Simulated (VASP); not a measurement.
Crystal: Sn4P.

```xyz
5
Lattice="5.0100 0.0000 0.0000 0.0000 5.0100 0.0000 0.0000 0.0000 5.0100" Properties=species:S:1:pos:R:3 pbc="T T T"
Sn    0.0000    2.5050    2.5050
Sn    2.5050    0.0000    2.5050
Sn    2.5050    2.5050    0.0000
Sn    0.0000    0.0000    0.0000
P     2.5050    2.5050    2.5050
```

```yaml
Program: VASP 6.6.1
Task: relaxation of cell and atoms
Functional: PBE
Potentials_or_basis: VASP PAW PBE potentials, release 64 (Sn_d, P)
Cutoff: 500 eV
k_mesh: 3 × 3 × 3
Occupations: gaussian, width 0.2 eV
Spin: no spin polarisation
```

At the start: pressure 10.9 GPa; volume 25.15 Å³/atom.

Where does the relaxation end?

Over 3 steps the energy falls by 152.6 meV/atom and the volume is 30.52 Å³/atom (+21.4 %); space group Pm-3m (No. 221, to 0.1 Å) before and after.

Step by step:
```tsv
step	energy change (eV)	largest force (eV/Å)	pressure (GPa)	volume (Å³)
1	0.0000	0.0000	10.92	125.75
2	-0.7372	0.0000	-1.28	159.61
3	-0.7628	0.0000	0.16	152.62
```

Final structure:
```xyz
5
Lattice="5.3440 0.0000 0.0000 0.0000 5.3440 0.0000 0.0000 0.0000 5.3440" Properties=species:S:1:pos:R:3 pbc="T T T"
Sn    0.0000    2.6720    2.6720
Sn    2.6720    0.0000    2.6720
Sn    2.6720    2.6720    0.0000
Sn    0.0000    0.0000    0.0000
P     2.6720    2.6720    2.6720
```

Caveat: the k points lie up to 0.39 Å⁻¹ apart in the final cell, too coarse for converged energies and pressures of a metal; the volume moved by over 15 % at a fixed basis, so the end points are rough.

Run time: the PBE cell relaxation behind this (5 atoms in its input) took 1.7 min (wall time) on one MPI rank of Intel Xeon 8481C. The command was `mpirun -np 1 vasp_std > vasp.out`. The host was shared with other jobs.
